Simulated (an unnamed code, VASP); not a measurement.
**One calculation of NiO, two programs**

```
CELL_PARAMETERS angstrom
4.17710 2.08855 2.08855
2.08855 4.17710 2.08855
2.08855 2.08855 4.17710
ATOMIC_POSITIONS crystal
O 0.25000 0.25000 0.25000
O 0.75000 0.75000 0.75000
Ni 0.00000 0.00000 0.00000
Ni 0.50000 0.50000 0.50000
```

Alike in both runs: task single point; functional PBE; k mesh 8 × 8 × 8; occupations fermi-dirac, width 0.03 eV; collinear spin; Hubbard terms Ni d U = 6.6 eV.

```csv
,VASP,unnamed code
version,VASP 6.6.1,unnamed code
potentials or method,"VASP PAW PBE potentials, release 64 (O, Ni_sv_GW)","PAW, plane waves, scalar-relativistic"
plane-wave cutoff (eV),700,420
valence electrons in the cell,48,48
```

```csv
,VASP,unnamed code,unnamed code less VASP
gap on the k mesh at the Fermi level (eV),3.20,3.15,-0.046
pressure (GPa),8.6,11.2,+2.57
"traceless stress, the component that is largest in VASP (GPa)",-0.11,-0.09,+0.019
net moment per atom (μB),0.00,0.00,0.000
size of the moment on the site where the two differ most (μB),1.74,1.68,-0.066
```

Site moments also hang on the region over which each program counts them. The programs project onto different local orbitals, so the same U acts differently, and such runs can settle in different states.

Time and hardware:

|  | VASP | unnamed code |
| --- | --- | --- |
| wall time | not given | 13 s |
| run on | 1 core | 2 threads |
| processor | Intel Xeon Platinum 8259CL (Skylake/Cascade Lake) | Arm Neoverse V1 |
| launch command | `mpirun -np 1 vasp_std > vasp.out` | `dft run input.yaml --threads 2 --pin off --max-ram 5120MiB --backend cpu --events-out ev --progress --plain --runs-dir out` |

Each time is that of a single run on a host shared with other jobs, which can slow it. A run may also have computed things that aren't shown. The unnamed code was a development build. These times show the scale of the cost.
